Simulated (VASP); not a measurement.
# Li3H2 (P31c) in VASP: single point with PBE

Aim: the single point of Li3H2 with PBE.

Program: VASP 6.6.1. These are calculated values, not measurements. Logs are shortened: lines on timing, memory, paths and dates and some standing lists are left out, and cuts for length are marked.

### 1 The cell of the first run

Symmetry: P31c, No. 159, trigonal system. The conventional cell has a = 4.825 Å, b = 4.825 Å, c = 5.106 Å, α = 90.00°, β = 90.00°, γ = 120.00°. Within 2.7 Å of Li (site symmetry 1) lie 4 H at 1.98 to 2.09 Å and 4 Li at 2.55 to 2.64 Å. Within 2.8 Å of H (site symmetry 3) lie 6 Li at 2.08 to 2.09 Å and 3 H at 2.79 Å. H (site symmetry 3) has 6 Li at 1.98 to 2.00 Å and 2 H at 2.55 Å within 2.6 Å.

The cell was generated, and may not be a known phase.

### 2 Single point, PBE

The input, INCAR:

```
  PREC = Accurate
  ENCUT = 750
  EDIFF = 1E-6
  ISMEAR = 0
  SIGMA = 0.2
  LREAL = F
  LASPH = T
  NELM = 120
  ALGO = Normal
  ISIF = 2
  LWAVE = F
  LCHARG = F
  GGA = PE
  NBANDS = 22
  GGA_COMPAT = F
```

The input, KPOINTS:

```
regular mesh
0
Gamma
  4 4 3
```

The input, POSCAR:

```
Li3H2
1.0
    4.8247374374      0.0000000028      0.0000000000
   -2.4123687211      4.1783451860      0.0000000000
    0.0000000000      0.0000000000      5.1062678110
Li H
6 4
Direct
    0.3191304250      1.0054967433      0.1134051060
   -0.0054967433      0.3136336818      0.1134051060
    0.6863663182      0.6808695750      0.1134051060
    1.0054967433      0.3191304250      0.6134051060
    0.3136336818     -0.0054967433      0.6134051060
    0.6808695750      0.6863663182      0.6134051060
    0.3333333333      0.6666666667      0.3605615907
    0.6666666667      0.3333333333      0.8605615907
    0.0000000000      0.0000000000      0.8604121613
    0.0000000000      0.0000000000      0.3604121613
```

Potentials or basis: VASP PAW PBE potentials, release 64 (Li_sv, H).

Run with:

```sh
> cat potpaw_PBE.64/Li_sv/POTCAR potpaw_PBE.64/H/POTCAR > POTCAR
> mpirun -np 1 vasp_std > vasp.out
```

OUTCAR:

```text
PREC = Accurate
   ENCUT = 750
   EDIFF = 1E-6
   ISMEAR = 0
   LREAL = F
   LASPH = T
   NELM = 120
   ISIF = 2
   GGA = PE

 ion  position               nearest neighbor table
   1  0.319  0.005  0.113-   5 2.55   5 2.55
   2  0.995  0.314  0.113-   4 2.55   4 2.55
   3  0.686  0.681  0.113-   6 2.55   6 2.55
   4  0.005  0.319  0.613-   2 2.55   2 2.55
   5  0.314  0.995  0.613-   1 2.55   1 2.55
   6  0.681  0.686  0.613-   3 2.55   3 2.55
   7  0.333  0.667  0.361-
   8  0.667  0.333  0.861-
   9  0.000  0.000  0.860-
  10  0.000  0.000  0.360-

  LATTYP: Found a hexagonal cell.
 ALAT       =     4.8247374374
 C/A-ratio  =     1.0583514393

  Lattice vectors:

 A1 = (   4.8247374374,   0.0000000028,   0.0000000000)
 A2 = (  -2.4123687211,   4.1783451860,   0.0000000000)
 A3 = (   0.0000000000,   0.0000000000,   5.1062678110)

Analysis of symmetry for initial positions (statically):
=====================================================================
 Subroutine PRICEL returns:
 Original cell was already a primitive cell.

 Routine SETGRP: Setting up the symmetry group for a
 hexagonal supercell.

 Subroutine GETGRP returns: Found  6 space group operations
 (whereof  3 operations were pure point group operations)
 out of a pool of 24 trial point group operations.

The static configuration has the point symmetry C_3 .
 The point group associated with its full space group is C_3v.

Analysis of symmetry for dynamics (positions and initial velocities):
=====================================================================
 Subroutine PRICEL returns:
 Original cell was already a primitive cell.

 Routine SETGRP: Setting up the symmetry group for a
 hexagonal supercell.

 Subroutine GETGRP returns: Found  6 space group operations
 (whereof  3 operations were pure point group operations)
 out of a pool of 24 trial point group operations.

The dynamic configuration has the point symmetry C_3 .
 The point group associated with its full space group is C_3v.

 Subroutine INISYM returns: Found  6 space group operations
 (whereof  3 operations are pure point group operations),
 and found     1 'primitive' translations

----------------------------------------------------------------------------------------

                                     Primitive cell

  volume of cell :     102.9394

  direct lattice vectors                    reciprocal lattice vectors
     4.824737437  0.000000003  0.000000000     0.207265165  0.119664599  0.000000000
    -2.412368721  4.178345186  0.000000000    -0.000000000  0.239329197  0.000000000
     0.000000000  0.000000000  5.106267811     0.000000000  0.000000000  0.195837750

  length of vectors
     4.824737437  4.824737437  5.106267811     0.239329197  0.239329197  0.195837750

  position of ions in fractional coordinates (direct lattice)
     0.319130425  0.005496743  0.113405106
     0.994503257  0.313633682  0.113405106
     0.686366318  0.680869575  0.113405106
     0.005496743  0.319130425  0.613405106
     0.313633682  0.994503257  0.613405106
     0.680869575  0.686366318  0.613405106
     0.333333333  0.666666667  0.360561591
     0.666666667  0.333333333  0.860561591
     0.000000000  0.000000000  0.860412161
     0.000000000  0.000000000  0.360412161

  ion indices of the primitive-cell ions
   primitive index   ion index
                 1           1
                 2           2
                 3           3
                 4           4
                 5           5
                 6           6
                 7           7
                 8           8
                 9           9
                10          10

----------------------------------------------------------------------------------------

 KPOINTS: regular mesh

Automatic generation of k-mesh.
 Grid dimensions read from file:
 generate k-points for:    4    4    3

 Generating k-lattice:

  Cartesian coordinates                     Fractional coordinates (reciprocal lattice)
     0.051816291  0.029916150  0.000000000     0.250000000  0.000000000  0.000000000
    -0.000000000  0.059832299  0.000000000    -0.000000000  0.250000000  0.000000000
     0.000000000  0.000000000  0.065279250     0.000000000  0.000000000  0.333333333

  Length of vectors
     0.059832299  0.059832299  0.065279250

  Shift w.r.t. Gamma in fractional coordinates (k-lattice)
     0.000000000  0.000000000  0.000000000

 Subroutine IBZKPT returns following result:
 ===========================================

 Found      9 irreducible k-points:

 Following reciprocal coordinates:
            Coordinates               Weight
  0.000000  0.000000  0.000000      1.000000
  0.250000  0.000000  0.000000      6.000000
  0.500000  0.000000  0.000000      3.000000
  0.250000  0.250000  0.000000      6.000000
  0.000000  0.000000  0.333333      2.000000
  0.250000  0.000000  0.333333     12.000000
  0.500000  0.000000  0.333333      6.000000
  0.250000  0.250000  0.333333      6.000000
 -0.250000  0.500000  0.333333      6.000000
   k-points           NKPTS =      9   k-points in BZ     NKDIM =      9   number of bands    NBANDS=     22
   number of dos      NEDOS =    301   number of ions     NIONS =     10
   total plane-waves  NPLWV = 110592
   dimension x,y,z NGX =    48 NGY =   48 NGZ =   48
   dimension x,y,z NGXF=    96 NGYF=   96 NGZF=   96
   ions per type =               6   4
   NGX,Y,Z   is equivalent  to a cutoff of  16.54, 16.54, 15.63 a.u.
   NGXF,Y,Z  is equivalent  to a cutoff of  33.08, 33.08, 31.25 a.u.
 SYSTEM =  unknown system
   PREC   = accura    normal or accurate (medium, high low for compatibility)
   ISTART =      0    job   : 0-new  1-cont  2-samecut
   ICHARG =      2    charge: 1-file 2-atom 10-const
   ISPIN  =      1    spin polarized calculation?
   LNONCOLLINEAR =      F non collinear calculations
   LSORBIT =      F    spin-orbit coupling
   LASPH  =      T    aspherical Exc in radial PAW
   ENCUT  =  750.0 eV  55.12 Ry    7.42 a.u.  10.77 10.77 11.40*2*pi/ulx,y,z
   NELM   =    120;   NELMIN=  2; NELMDL= -5     # of ELM steps
   EDIFF  = 0.1E-05   stopping-criterion for ELM
   LREAL  =      F    real-space projection
   EDIFFG = 0.1E-04   stopping-criterion for IOM
   NSW    =      0    number of steps for IOM
   IBRION =     -1    ionic relax: 0-MD 1-quasi-New 2-CG
   NFREE  =      0    steps in history (QN), initial steepest desc. (CG)
   ISIF   =      2    stress and relaxation
   ISYM   =      2    0-nonsym 1-usesym 2-fastsym
   POTIM  = 0.5000    time-step for ionic-motion
   TEBEG  =    0.0;   TEEND  =   0.0 temperature during run
   PSTRESS=    0.0 pullay stress
   NELECT =      22.0000    total number of electrons
   NUPDOWN=      -1.0000    fix difference up-down
   EMIN   =  10.00;   EMAX   =-10.00  energy-range for DOS
   EFERMI =   0.00;   METHOD = LEGACY
   ISMEAR =     0;   SIGMA  =   0.20  broadening in eV -4-tet -1-fermi 0-gaus
   EFERMI_NEDOS =   21; number of points for ismear=-14 and -15
   IALGO  =     38    algorithm
   IMIX   =      4    mixing-type and parameters
     AMIX     =   0.40;   BMIX     =  1.00
     AMIX_MAG =   1.60;   BMIX_MAG =  1.00
  volume/ion in A,a.u.               =      10.29        69.47
  Fermi-wavevector in a.u.,A,eV,Ry     =   0.978788  1.849641 13.034728  0.958025
  Thomas-Fermi vector in A             =   2.109590
   LORBIT       =      0    0 simple, 1 ext, 2 COOP (PROOUT), +10 PAW based schemes
   GGA     = PE    functional components
   LHFCALC =     F    Hartree Fock is set to
   AEXX    =    0.0000 exact exchange contribution
   IVDW    =     0    specifies the selected vdW correction
   LEPSILON=     F    determine dielectric tensor
   LRPA    =     F    only Hartree local field effects (RPA)
 non-spin polarized calculation
 Gauss-broadening in eV      SIGMA  =   0.20
  energy-cutoff  :      750.00
  volume of cell :      102.94
 maximum number of plane-waves:      4835
 NGX is ok and might be reduce to    48

 number of electron      22.0000004 magnetization

 Free energy of the ion-electron system (eV)
  ---------------------------------------------------
  ext. energy  EPLUGINS =         0.00000000
  ---------------------------------------------------
  free energy    TOTEN  =       -26.63967415 eV

  energy without entropy =      -26.58252971  energy(sigma->0) =      -26.61110193

 E-fermi :   1.9335     XC(G=0):  -8.0461

 val. band max:        1.8865564225   @ k =   0.2500   0.2500   0.0000
 cond. band min:       2.5215186900   @ k =   0.2500   0.0000   0.0000
 fundamental gap:      0.6349622676
 Fermi energy:         1.9334796678

 k-point     1 :       0.0000    0.0000    0.0000
  band No.  band energies     occupation
      1     -44.8643      2.00000
      2     -44.8204      2.00000
      3     -44.8198      2.00000
      4     -44.8198      2.00000
      5     -44.7809      2.00000
      6     -44.7809      2.00000
[... 14 lines left out ...]
     21       7.6537      0.00000
     22       7.8620      0.00000

 k-point     2 :       0.2500    0.0000    0.0000
  band No.  band energies     occupation
      1     -44.8575      2.00000
      2     -44.8245      2.00000
      3     -44.8220      2.00000
      4     -44.8142      2.00000
      5     -44.7850      2.00000
      6     -44.7828      2.00000
[... 14 lines left out ...]
     21       8.9833      0.00000
     22       9.6161      0.00000
[... 148 lines left out ...]
     21      10.3616      0.00000
     22      10.4156      0.00000

 k-point     9 :      -0.2500    0.5000    0.3333
  band No.  band energies     occupation
      1     -44.8370      2.00000
      2     -44.8198      2.00000
      3     -44.8173      2.00000
      4     -44.8155      2.00000
      5     -44.7997      2.00000
      6     -44.7969      2.00000
[... 14 lines left out ...]
     21      10.3800      0.00000
     22      10.4697      0.00000

------------------------ aborting loop because EDIFF is reached ----------------------------------------

  FORCE on cell =-STRESS in cart. coord.  units (eV):
  Direction    XX          YY          ZZ          XY          YZ          ZX
  --------------------------------------------------------------------------------------
  -------------------------------------------------------------------------------------
  Total       -0.0022650     -0.0022650     -0.5696733     -0.0000000     -0.0000000     -0.0000000
  in kB       -0.0352537     -0.0352537     -8.8665546     -0.0000000     -0.0000000     -0.0000000
  external PRESSURE =      -2.9790207 kB  Pullay stress =       0.0000000 kB

 VOLUME and BASIS-vectors are now :
 -----------------------------------------------------------------------------
  energy-cutoff  :      750.00
  volume of cell :      102.94
      direct lattice vectors                 reciprocal lattice vectors
     4.824737437  0.000000003  0.000000000     0.207265165  0.119664599  0.000000000
    -2.412368721  4.178345186  0.000000000    -0.000000000  0.239329197  0.000000000
     0.000000000  0.000000000  5.106267811     0.000000000  0.000000000  0.195837750

 POSITION                                       TOTAL-FORCE (eV/Angst)
 -----------------------------------------------------------------------------------
      1.52646      0.02297      0.57908         0.046718     -0.048573     -0.020774
      4.04162      1.31047      0.57908         0.018706      0.064745     -0.020774
      1.66903      2.84491      0.57908        -0.065424     -0.016173     -0.020774
     -0.74334      1.33344      3.13221        -0.065424      0.016173     -0.020774
     -0.88591      4.15538      3.13221         0.046718      0.048573     -0.020774
      1.62925      2.86788      3.13221         0.018706     -0.064745     -0.020774
     -0.00000      2.78556      1.84112        -0.000000     -0.000000      0.030949
      2.41237      1.39278      4.39426        -0.000000     -0.000000      0.030949
      0.00000      0.00000      4.39349        -0.000000     -0.000000      0.031374
      0.00000      0.00000      1.84036        -0.000000      0.000000      0.031374
 -----------------------------------------------------------------------------------
    total drift:                               -0.000000     -0.000001      0.000763

  FREE ENERGIE OF THE ION-ELECTRON SYSTEM (eV)
  ---------------------------------------------------
  free  energy   TOTEN  =       -26.6396741465 eV

  energy  without entropy=      -26.5825297145  energy(sigma->0) =      -26.61110193
```

It took 53 s on 1 thread of Intel Xeon 8481C, shared host; peak memory 0.32 GiB.

Results:

```yaml
Free_energy: -26.6397 eV
Pressure: -0.3 GPa
Largest_force: 0.071 eV/Å
Band_gap_on_the_k_mesh: zero (bands 11 and 12 overlap by 1.72 eV)
```

Forces on the atoms (eV/Å):
```
Li   0.047 -0.049 -0.021
Li   0.019  0.065 -0.021
Li  -0.065 -0.016 -0.021
Li  -0.065  0.016 -0.021
Li   0.047  0.049 -0.021
Li   0.019 -0.065 -0.021
H    0.000  0.000  0.031
H    0.000  0.000  0.031
H    0.000  0.000  0.031
H    0.000  0.000  0.031
```

Levels at points of the mesh, in eV from the Fermi level:
| k point | band 9 | band 10 | band 11 | band 12 | band 13 | band 14 |
| --- | --- | --- | --- | --- | --- | --- |
| (0.00, 0.00, 0.00) | -3.93 | -2.37 | 1.12 | 1.12 | 1.82 | 2.48 |
| (0.50, 0.00, 0.00) | -4.44 | -3.60 | -0.13 | 1.34 | 1.81 | 2.47 |

Caveat: the k points lie up to 0.41 Å⁻¹ apart, too coarse for converged energies and pressures of a metal.

The gap in the log of VASP goes by the Fermi energy; the results here count the filled bands.